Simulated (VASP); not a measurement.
A run of VASP 6.6.1 is set up as follows.

File INCAR:

```
PREC = Accurate ; ENCUT = 500
EDIFF = 1E-6 ; ISMEAR = 0
SIGMA = 0.02 ; LREAL = False
LASPH = True ; NELM = 200
ALGO = Normal ; ISIF = 2
LWAVE = False ; LCHARG = True
GGA = PE ; LELF = True
LVHAR = True ; NBANDS = 24
GGA_COMPAT = False ; LMAXMIX = 6
```

Contents of KPOINTS:

```
regular mesh
0
Gamma
  6 6 8
```

The input POSCAR:

```
SmH3
1.0
    4.9450300325      0.0000000000      0.0000000000
   -2.4725150162      4.2825216307      0.0000000000
    0.0000000000      0.0000000000      3.9147038713
Sm H
2 6
Direct
    0.3333333333      0.6666666667      0.7500000000
    0.6666666667      0.3333333333      0.2500000000
    0.1850779906      0.3701559812      0.2500000000
    0.6298440188      0.8149220094      0.2500000000
    0.1850779906      0.8149220094      0.2500000000
    0.8149220094      0.6298440188      0.7500000000
    0.3701559812      0.1850779906      0.7500000000
    0.8149220094      0.1850779906      0.7500000000
```

Potentials or basis: VASP PAW PBE potentials, release 64 (Sm_3, H), 4f in core.

The run is started by

```bash
$ cat potpaw_PBE.64/Sm_3/POTCAR potpaw_PBE.64/H/POTCAR > POTCAR
$ mpirun -np 1 vasp_std > vasp.out
```

Task: Predict the pressure.

Result: 0.2 GPa.

Task: What does it give for the band gap on the k mesh?

Result: 0.73 eV.

Stress tensor (GPa, compression positive):
```
0.04 0.00 0.00
0.00 0.04 0.00
0.00 0.00 0.48
```

Caveat: spin-orbit coupling is left out, which moves the levels of the heavy elements; the 4f electrons are frozen in the core, so they carry no moment and show no levels. A k mesh can miss the band edges.

The PBE single point behind this (8 atoms in its input) took 50 s of wall time on one MPI rank of Intel Xeon Platinum 8259CL (Skylake/Cascade Lake). The host was shared with other jobs, which can slow a run.
